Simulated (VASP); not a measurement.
# CuGe4 in VASP: further runs, part 3 of 3

VASP 6.6.1. Earlier steps stand in the parts before.

## 4. Single point, PBE

Contents of INCAR:

```
PREC = Accurate
ENCUT = 520
EDIFF = 1E-6
ISMEAR = 0
SIGMA = 0.1
LREAL = F
LASPH = T
NELM = 80
ALGO = Normal
ISIF = 2
LWAVE = F
LCHARG = F
LDIPOL = T
IDIPOL = 3
DIPOL = 0.5 0.5 0.345
GGA = PE
NBANDS = 42
```

Contents of KPOINTS:

```
Automatic mesh
0
Gamma
  7 7 1
```

Contents of POSCAR:

```
CuGe4
1.0
    4.0740542205      0.0000000000      0.0000000000
    0.0000000000      4.0740542205      0.0000000000
    0.0000000000      0.0000000000     19.8557568590
Ge Cu
4 1
Direct
    0.0000000000      0.5000000000      0.2014529100
    0.0000000000      0.0000000000      0.2739958855
    0.5000000000      0.0000000000      0.3493666156
    0.5000000000      0.5000000000      0.4208228837
    1.0000000000      0.5000000000      0.4781496241
```

Potentials or basis: VASP PAW PBE potentials, release 64 (Ge_d, Cu).

Started as:

```sh
$ cat potpaw_PBE.64/Ge_d/POTCAR potpaw_PBE.64/Cu/POTCAR > POTCAR
$ mpirun -np 1 vasp_std > vasp.out
```

OUTCAR:

```text
PREC = Accurate
   ENCUT = 520
   EDIFF = 1E-6
   ISMEAR = 0
   LREAL = F
   LASPH = T
   NELM = 80
   ISIF = 2
   GGA = PE

 ion  position               nearest neighbor table
   1  0.000  0.500  0.201-   2 2.49   2 2.49
   2  0.000  0.000  0.274-   1 2.49   1 2.49   3 2.53   3 2.53
   3  0.500  0.000  0.349-   4 2.48   4 2.48   2 2.53   2 2.53
   4  0.500  0.500  0.421-   5 2.33   5 2.33   3 2.48   3 2.48
   5  0.000  0.500  0.478-   4 2.33   4 2.33

  LATTYP: Found a simple tetragonal cell.
 ALAT       =     4.0740542205
 C/A-ratio  =     4.8737095248

  Lattice vectors:

 A1 = (   4.0740542205,   0.0000000000,   0.0000000000)
 A2 = (   0.0000000000,   4.0740542205,   0.0000000000)
 A3 = (   0.0000000000,   0.0000000000,  19.8557568590)

Analysis of symmetry for initial positions (statically):
=====================================================================
 Subroutine PRICEL returns:
 Original cell was already a primitive cell.

 Routine SETGRP: Setting up the symmetry group for a
 simple tetragonal supercell.

 Subroutine GETGRP returns: Found  4 space group operations
 (whereof  4 operations were pure point group operations)
 out of a pool of 16 trial point group operations.

The static configuration has the point symmetry C_2v.

Analysis of symmetry for dynamics (positions and initial velocities):
=====================================================================
 Subroutine PRICEL returns:
 Original cell was already a primitive cell.

 Routine SETGRP: Setting up the symmetry group for a
 simple tetragonal supercell.

 Subroutine GETGRP returns: Found  4 space group operations
 (whereof  4 operations were pure point group operations)
 out of a pool of 16 trial point group operations.

The dynamic configuration has the point symmetry C_2v.
[... 119 lines left out ...]
  Thomas-Fermi vector in A             =   2.092090
   LORBIT       =      0    0 simple, 1 ext, 2 COOP (PROOUT), +10 PAW based schemes
   GGA     = PE    functional components
   LHFCALC =     F    Hartree Fock is set to
   AEXX    =    0.0000 exact exchange contribution
   IVDW    =     0    specifies the selected vdW correction
   LEPSILON=     F    determine dielectric tensor
   LRPA    =     F    only Hartree local field effects (RPA)
 non-spin polarized calculation
 Gauss-broadening in eV      SIGMA  =   0.10
  energy-cutoff  :      520.00
  volume of cell :      329.56
 maximum number of plane-waves:      8917
   NGX = 15   NGY = 15   NGZ = 73

 dipolmoment           0.000000      0.000000      0.059053 electrons x Angstroem

 number of electron      66.9999917 magnetization

 dipolmoment           0.000000      0.000000     -0.070245 electrons x Angstroem

 Free energy of the ion-electron system (eV)
  ---------------------------------------------------
  ext. energy  EPLUGINS =         0.00000000
  ---------------------------------------------------
  free energy    TOTEN  =       -18.88394259 eV

  energy without entropy =      -18.86956846  energy(sigma->0) =      -18.87675553

 E-fermi :  -1.7072     XC(G=0):  -4.2128

 val. band max:       -1.7585426644   @ k =   0.4286   0.1429   0.0000
 cond. band min:      -1.7008608726   @ k =   0.4286   0.2857   0.0000
 fundamental gap:      0.0576817918
 Fermi energy:        -1.7072436293

 k-point     1 :       0.0000    0.0000    0.0000
  band No.  band energies     occupation
      1     -25.9420      2.00000
      2     -25.8831      2.00000
      3     -25.8826      2.00000
      4     -25.8594      2.00000
      5     -25.8542      2.00000
      6     -25.8292      2.00000
[... 709 lines left out ...]
     41       3.6083      0.00000
     42       4.5594      0.00000

------------------------ aborting loop because EDIFF is reached ----------------------------------------

 vacuum level on the upper side and lower side of the slab       (xc-potential included)        -0.420         0.245

  FORCE on cell =-STRESS in cart. coord.  units (eV):
  Direction    XX          YY          ZZ          XY          YZ          ZX
  --------------------------------------------------------------------------------------
  -------------------------------------------------------------------------------------
  Total       -1.2247010     -0.4114285     -0.2045588      0.0000000      0.0000000      0.0000000
  in kB       -5.9538872     -2.0001605     -0.9944633      0.0000000      0.0000000      0.0000000
  external PRESSURE =      -2.9828370 kB  Pullay stress =       0.0000000 kB

 VOLUME and BASIS-vectors are now :
 -----------------------------------------------------------------------------
  energy-cutoff  :      520.00
  volume of cell :      329.56
      direct lattice vectors                 reciprocal lattice vectors
     4.074054220  0.000000000  0.000000000     0.245455742  0.000000000  0.000000000
     0.000000000  4.074054220  0.000000000     0.000000000  0.245455742  0.000000000
     0.000000000  0.000000000 19.855756859     0.000000000  0.000000000  0.050363228

 POSITION                                       TOTAL-FORCE (eV/Angst)
 -----------------------------------------------------------------------------------
      0.00000      2.03703      4.00000         0.000000      0.000000     -0.015749
      0.00000      0.00000      5.44040         0.000000      0.000000      0.136987
      2.03703      0.00000      6.93694         0.000000      0.000000     -0.092220
      2.03703      2.03703      8.35576         0.000000      0.000000     -0.051473
      0.00000      2.03703      9.49402         0.000000      0.000000      0.022455
 -----------------------------------------------------------------------------------
    total drift:                                0.000000      0.000000      0.003149

  FREE ENERGIE OF THE ION-ELECTRON SYSTEM (eV)
  ---------------------------------------------------
  free  energy   TOTEN  =       -18.8839425941 eV

  energy  without entropy=      -18.8695684588  energy(sigma->0) =      -18.87675553

 vacuum level on the upper side and lower side of the slab         2.524         3.232
```

OSZICAR:

```text
N       E                     dE             d eps       ncg     rms          rms(c)
DAV:   1     0.596719109384E+03    0.59672E+03   -0.33517E+04  1626   0.255E+03
DAV:   2     0.839901908659E+02   -0.51273E+03   -0.50028E+03  1456   0.674E+02
DAV:   3    -0.138869403000E+02   -0.97877E+02   -0.96130E+02  1812   0.207E+02
[... 17 lines left out ...]
DAV:  21    -0.188839190880E+02   -0.29645E-04   -0.19766E-06  1090   0.211E-02    0.128E-03
DAV:  22    -0.188839282515E+02   -0.91634E-05   -0.70822E-07  1084   0.120E-02    0.562E-04
DAV:  23    -0.188839384950E+02   -0.10244E-04   -0.60621E-07   966   0.584E-03    0.328E-04
DAV:  24    -0.188839408530E+02   -0.23580E-05   -0.14368E-07  1018   0.657E-03    0.241E-04
DAV:  25    -0.188839419296E+02   -0.10766E-05   -0.63981E-08   906   0.286E-03    0.232E-04
DAV:  26    -0.188839425941E+02   -0.66455E-06   -0.47787E-08   922   0.274E-03
   1 F= -.18883943E+02 E0= -.18876756E+02  d E =-.143741E-01
```

Wall time 10 min (1 thread of AMD EPYC 7R43 (Zen 3), shared host); peak memory 0.42 GiB.

What came out:

```yaml
Free_energy: -18.8839 eV
Largest_force: 0.137 eV/Å
Band_gap_on_the_k_mesh: zero (an odd number of electrons rules out a gap without spin polarisation)
```

Forces on the atoms (eV/Å):
```
Ge   0.000  0.000 -0.016
Ge   0.000  0.000  0.137
Ge   0.000  0.000 -0.092
Ge   0.000  0.000 -0.051
Cu   0.000  0.000  0.022
```

Levels at points of the mesh, in eV from the Fermi level:
```
           k point  band 29  band 30  band 31  band 32  band 33  band 34  band 35  band 36  band 37  band 38
(0.00, 0.00, 0.00)    -1.93    -1.43    -1.23    -0.31    -0.24     1.15     1.61     1.97     2.16     2.75
```

Caveat: an odd number of electrons without spin polarisation forces a metal; a magnetic or distorted state may lie lower.

## 5. Summary

```tsv
cell	gap on the mesh (eV)	largest force (eV/Å)
as given, atomic positions A	none	0.27
as given, atomic positions B	none	0.64
as given, atomic positions C	none	0.14
```

Alike in all rows: task single point; level PBE; potentials or basis VASP PAW PBE potentials, release 64 (Ge_d, Cu); no spin polarisation; k mesh 7 × 7 × 1; cutoff (eV) 520; smearing gaussian 0.1 eV.

Caveats: an odd number of electrons without spin polarisation forces a metal; a magnetic or distorted state may lie lower.

Absolute energies hang on the potentials; compare differences alone.

The gap in the log of VASP goes by the Fermi energy; the results here count the filled bands.